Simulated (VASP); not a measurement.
Set up this calculation in VASP 6.6.1, as the native input.

```yaml
Task: relaxation of cell and atoms
Functional: PBEsol
Potentials_or_basis: VASP PAW PBE potentials, release 64 (Os, Br, I)
Cutoff: 600 eV
k_mesh: 12 × 12 × 1
Occupations: fermi-dirac, width 0.02 eV
Spin: no spin polarisation
Dipole_correction: yes
Further_INCAR_settings: ALGO = Normal; EDIFF = 1e-07; IBRION = 2; EDIFFG = -0.005; NSW = 80; ISIF = 3
```

The structure of OsIBr lies in POSCAR:

```
OsIBr
1.0
    3.7768535928      0.0000000000      0.0000000000
   -1.8884267964      3.2708511578      0.0000000000
    0.0000000000      0.0000000000     30.9119133568
Os Br I
1 1 1
Direct
    0.3333333333      0.6666666667      0.2844594817
    0.6666666667      0.3333333333      0.3470493565
    0.6666666667      0.3333333333      0.2419408150
```

These files were run (other wordings do the same):

INCAR

```
SYSTEM = OsIBr
  PREC = Accurate
  ENCUT = 600
  EDIFF = 1E-7
  ISMEAR = -1
  SIGMA = 0.02
  LREAL = .FALSE.
  LASPH = .TRUE.
  NELM = 80
  ALGO = Normal
  ISIF = 3
  LWAVE = .FALSE.
  LCHARG = .FALSE.
  LDIPOL = .TRUE.
  IDIPOL = 3
  DIPOL = 0.5 0.5 0.291
  GGA = PS
  IBRION = 2
  NSW = 80
  EDIFFG = -0.005
```

KPOINTS

```
Automatic mesh
0
G
  12 12 1
  0 0 0
```

Potentials or basis: VASP PAW PBE potentials, release 64 (Os, Br, I).

The run is started by

```console
$ cat potpaw_PBE.64/Os/POTCAR potpaw_PBE.64/Br/POTCAR potpaw_PBE.64/I/POTCAR > POTCAR
$ mpirun -np 1 vasp_std > vasp.out
```

Results of the run:

The relaxed cell is a = 3.720 Å, b = 3.720 Å, c = 30.662 Å, α = 90.00°, β = 90.00°, γ = 120.00° and the space group after relaxing (to 0.1 Å) is P3m1 (No. 156). The energy gained by relaxing is 11.4 meV/atom. The ionic steps are 8. The largest force after relaxing is 0.003 eV/Å and the band gap on the k mesh is 0.57 eV (least direct gap 0.77 eV).

Caveat: the PAW data sets were made with another functional, which shifts forces and pressure a little; spin-orbit coupling is left out, which moves the levels of the heavy elements.

Wall time 26 min on 1 thread of Oxide Virtual Turin-like Processor, with other jobs on the host, peak memory 0.65 GiB.
